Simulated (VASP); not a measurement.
# WS2 (Tungstenite) (R3m) in VASP: a series of runs, part 2 of 2

VASP 6.6.1. Earlier steps stand in the parts before.

## Step 5: Relaxation of cell and atoms, PBEsol, target pressure 20 GPa, at which the enthalpy is minimised

This run uses another cell than the first one, of 17.74 Å³/atom, 1.064 times its volume.

Contents of INCAR:

```
PREC = Accurate ; ENCUT = 600
EDIFF = 1E-6 ; ISMEAR = -1
SIGMA = 0.05 ; LREAL = F
LASPH = T ; NELM = 60
ALGO = Normal ; ISIF = 3
LWAVE = F ; LCHARG = F
GGA = PS ; IBRION = 2
NSW = 80 ; EDIFFG = -0.02
PSTRESS = 200.0
```

Contents of KPOINTS:

```
regular mesh
0
Gamma
  10 10 10
```

Contents of POSCAR:

```
WS2
1.0
    1.5790000000      0.9116360751      6.1633333333
   -1.5790000000      0.9116360751      6.1633333333
    0.0000000000     -1.8232721501      6.1633333333
W S
1 2
Direct
    0.0000000000      0.0000000000      0.0000000000
    0.5810000000      0.5810000000      0.5810000000
    0.7503000000      0.7503000000      0.7503000000
```

Launch:

```sh
> cat potpaw_PBE.64/W_sv/POTCAR potpaw_PBE.64/S/POTCAR > POTCAR
> mpirun -np 1 vasp_std > vasp.out
```

It took 35 min on 1 thread of Intel Xeon 6975P-C (Granite Rapids), shared host; peak memory 0.51 GiB.

The run converged. Its results:

| Item | Value |
| --- | --- |
| Free energy | -24.8173 eV |
| Relaxed volume | 14.48 Å³/atom |
| Relaxed cell | a = 5.712 Å, b = 5.712 Å, c = 5.712 Å, α = 30.84°, β = 30.84°, γ = 30.84° |
| Space group after relaxing (to 0.05 Å) | R3m (No. 160) |
| Energy change on relaxing (the enthalpy is what falls) | +149.0 meV/atom |
| Ionic steps | 17 |
| Pressure after relaxing | 20.0 GPa |
| Largest force after relaxing | 0.011 eV/Å |
| Band gap on the k mesh | 0.15 eV, indirect (least direct gap 1.56 eV) |

Forces in eV/Å, atoms in the order of the input:
```
W    0.000  0.000  0.011
S    0.000  0.000  0.000
S    0.000  0.000 -0.011
```

Step by step:
| step | energy change (eV) | largest force (eV/Å) | pressure (GPa) | volume (Å³) |
| --- | --- | --- | --- | --- |
| 1 | 0.0000 | 0.6016 | -0.47 | 53.23 |
| 2 | 4.4063 | 10.7509 | 122.52 | 37.61 |
| 3 | 0.2214 | 1.9455 | 17.72 | 48.69 |
| 4 | 0.2619 | 2.0931 | 19.54 | 48.34 |
| 5 | 0.3273 | 1.1428 | 19.37 | 46.22 |
| 6 | 0.4035 | 1.1724 | 19.68 | 45.51 |
| 7 | 0.4459 | 0.2935 | 20.29 | 44.05 |
| 8 | 0.5167 | 0.9738 | 21.15 | 43.31 |
| 9 | 0.4961 | 0.3320 | 20.66 | 43.09 |
| 10 | 0.4856 | 0.1499 | 20.66 | 43.14 |
| 11 | 0.4498 | 0.1360 | 19.60 | 43.42 |
| 12 | 0.4509 | 0.1351 | 19.62 | 43.41 |
| 13 | 0.4532 | 0.0815 | 20.55 | 43.39 |
| 14 | 0.4518 | 0.0372 | 20.13 | 43.40 |
| 15 | 0.4458 | 0.0411 | 19.93 | 43.45 |
| 16 | 0.4472 | 0.0219 | 19.96 | 43.44 |
| 17 | 0.4470 | 0.0114 | 19.99 | 43.44 |

Final structure:
```
W S
1.0
     1.51872    0.87683    5.43661
    -1.51872    0.87683    5.43661
     0.00000   -1.75366    5.43661
W S
1 2
Cartesian
  0.0000 0.0000 16.3012
  0.0000 0.0000 9.2872
  0.0000 0.0000 12.4347
```

Levels at points of the mesh, in eV from the valence-band top:
| k point | band 11 | band 12 | band 13 | band 14 | band 15 | band 16 |
| --- | --- | --- | --- | --- | --- | --- |
| (0.00, 0.00, 0.00) | -2.87 | -2.43 | -0.80 | 1.56 | 1.56 | 2.34 |
| (0.50, 0.00, 0.00) | -3.17 | -2.59 | -1.97 | 2.05 | 2.30 | 2.77 |
| (0.50, 0.50, 0.00) | -4.38 | -2.95 | -2.29 | 2.15 | 2.23 | 3.10 |
| (0.50, 0.50, 0.50) | -2.68 | -2.68 | 0.00 | 1.56 | 1.56 | 2.12 |

Caveat: the cell is relaxed towards a set pressure, so the enthalpy falls and the energy may rise; the volume moved by over 15 % at a fixed basis, so the end points are rough; the PAW data sets were made with another functional, which shifts forces and pressure a little; spin-orbit coupling is left out, which moves the levels of the heavy elements.

## Step 6: Relaxation of cell and atoms, PBEsol, target pressure 30 GPa, at which the enthalpy is minimised

This run uses another cell than the first one, of 17.74 Å³/atom, 1.064 times its volume.

Contents of INCAR:

```
ALGO = Normal
EDIFF = 1E-7
EDIFFG = -0.02
ENCUT = 600
GGA = PS
IBRION = 2
ISIF = 3
ISMEAR = -1
LASPH = T
LCHARG = F
LREAL = F
LWAVE = F
NELM = 100
NSW = 80
PREC = Accurate
PSTRESS = 300.0
SIGMA = 0.05
```

Contents of KPOINTS:

```
k-points
0
Gamma
  10 10 10
```

POSCAR is that of step 5.

Potentials or basis: VASP PAW PBE potentials, release 64 (W_sv, S).

Launch:

```sh
> cat potpaw_PBE.64/W_sv/POTCAR potpaw_PBE.64/S/POTCAR > POTCAR
> mpirun -np 1 vasp_std > vasp.out
```

Run time: 54 min. Hardware: 1 thread of Intel Xeon 6975P-C (Granite Rapids), shared host; peak memory 0.56 GiB.

It converged, with:

* Free energy: -24.4836 eV
* Relaxed volume: 13.76 Å³/atom
* Relaxed cell: a = 5.589 Å, b = 5.589 Å, c = 5.589 Å, α = 31.08°, β = 31.08°, γ = 31.08°
* Space group after relaxing (to 0.05 Å): R3m (No. 160)
* Energy change on relaxing (the enthalpy is what falls): +260.2 meV/atom
* Ionic steps: 19
* Pressure after relaxing: 30.0 GPa
* Largest force after relaxing: 0.005 eV/Å
* Band gap on the k mesh: zero (band 13 reaches 11.83 eV, above the bottom of band 14 at 11.70 eV)

Forces on the atoms (eV/Å):
```
W    0.000  0.000 -0.005
S    0.000  0.000  0.000
S    0.000  0.000  0.004
```

Stress tensor (GPa, compression positive):
```
29.96  0.00  0.00
 0.00 29.96  0.00
 0.00  0.00 30.06
```

The path:
| step | energy change (eV) | largest force (eV/Å) | pressure (GPa) | volume (Å³) |
| --- | --- | --- | --- | --- |
| 1 | 0.0000 | 0.6017 | -0.46 | 53.23 |
| 2 | 11.9117 | 20.4687 | 273.92 | 31.24 |
| 3 | 0.3742 | 2.6162 | 23.93 | 47.52 |
| 4 | 0.4843 | 2.9535 | 27.93 | 46.83 |
| 5 | 0.5484 | 3.1355 | 30.11 | 46.48 |
| 6 | 0.7121 | 1.6611 | 31.22 | 43.41 |
| 7 | 0.8289 | 1.6175 | 31.99 | 42.72 |
| 8 | 0.7744 | 1.1763 | 25.63 | 41.72 |
| 9 | 0.7654 | 1.0691 | 25.82 | 41.77 |
| 10 | 1.2669 | 0.7847 | 44.94 | 39.33 |
| 11 | 0.8981 | 0.6088 | 33.29 | 40.72 |
| 12 | 0.9060 | 0.5871 | 33.62 | 40.68 |
| 13 | 0.7177 | 0.8645 | 25.38 | 41.75 |
| 14 | 0.8146 | 0.1608 | 30.12 | 41.11 |
| 15 | 0.8011 | 0.0293 | 30.37 | 41.17 |
| 16 | 0.7991 | 0.0077 | 30.41 | 41.18 |
| 17 | 0.7654 | 0.0449 | 29.31 | 41.36 |
| 18 | 0.7797 | 0.0267 | 29.79 | 41.29 |
| 19 | 0.7807 | 0.0046 | 29.99 | 41.28 |

Final structure:
```
W S
1.0
     1.49741    0.86453    5.31473
    -1.49741    0.86453    5.31473
     0.00000   -1.72906    5.31473
W S
1 2
Direct
  0.99957 0.99957 0.99957
  0.56704 0.56704 0.56704
  0.76470 0.76470 0.76470
```

Levels at points of the mesh, in eV from the Fermi level:
| k point | band 11 | band 12 | band 13 | band 14 | band 15 | band 16 |
| --- | --- | --- | --- | --- | --- | --- |
| (0.00, 0.00, 0.00) | -2.94 | -2.70 | -0.53 | 1.46 | 1.46 | 2.42 |
| (0.50, 0.00, 0.00) | -3.26 | -2.73 | -1.89 | 2.01 | 2.47 | 2.54 |
| (0.50, 0.50, 0.00) | -4.58 | -3.17 | -2.40 | 2.16 | 2.29 | 3.26 |
| (0.50, 0.50, 0.50) | -2.69 | -2.69 | 0.12 | 1.41 | 1.41 | 2.19 |

Caveat: the cell is relaxed towards a set pressure, so the enthalpy falls and the energy may rise; the volume moved by over 15 % at a fixed basis, so the end points are rough; the PAW data sets were made with another functional, which shifts forces and pressure a little; spin-orbit coupling is left out, which moves the levels of the heavy elements.

## Step 7: Summary

| task | level | cell | cutoff (eV) | gap on the mesh (eV) | pressure (GPa) | largest force (eV/Å) |
| --- | --- | --- | --- | --- | --- | --- |
| single point | r2SCAN | a = 6.296 Å, angles 28.4°, 3 atoms | 520 | 1.12 | 15.4 | 1.54 |
| single point | r2SCAN | a = 6.340 Å, angles 28.4°, 3 atoms | 520 | 1.15 | 10.7 | 1.09 |
| single point | r2SCAN | a = 6.384 Å, angles 28.4°, 3 atoms | 520 | 1.17 | 6.6 | 0.67 |
| relaxation of cell and atoms | PBEsol | relaxed to 20 GPa from a = 6.427 Å, angles 28.4°, 3 atoms | 600 | 0.15 | 20.0 | 0.01 |
| relaxation of cell and atoms | PBEsol | relaxed to 30 GPa from a = 6.427 Å, angles 28.4°, 3 atoms | 600 | none | 30.0 | - |

Alike in all rows: potentials or basis VASP PAW PBE potentials, release 64 (W_sv, S); no spin polarisation; k mesh 10 × 10 × 10; smearing fermi-dirac 0.05 eV.

Caveats: the PAW data sets were made with another functional, which shifts forces and pressure a little; spin-orbit coupling is left out, which moves the levels of the heavy elements; the cell is relaxed towards a set pressure, so the enthalpy falls and the energy may rise (some runs); the volume moved by over 15 % at a fixed basis, so the end points are rough (some runs).

Absolute energies hang on the potentials; compare differences alone.
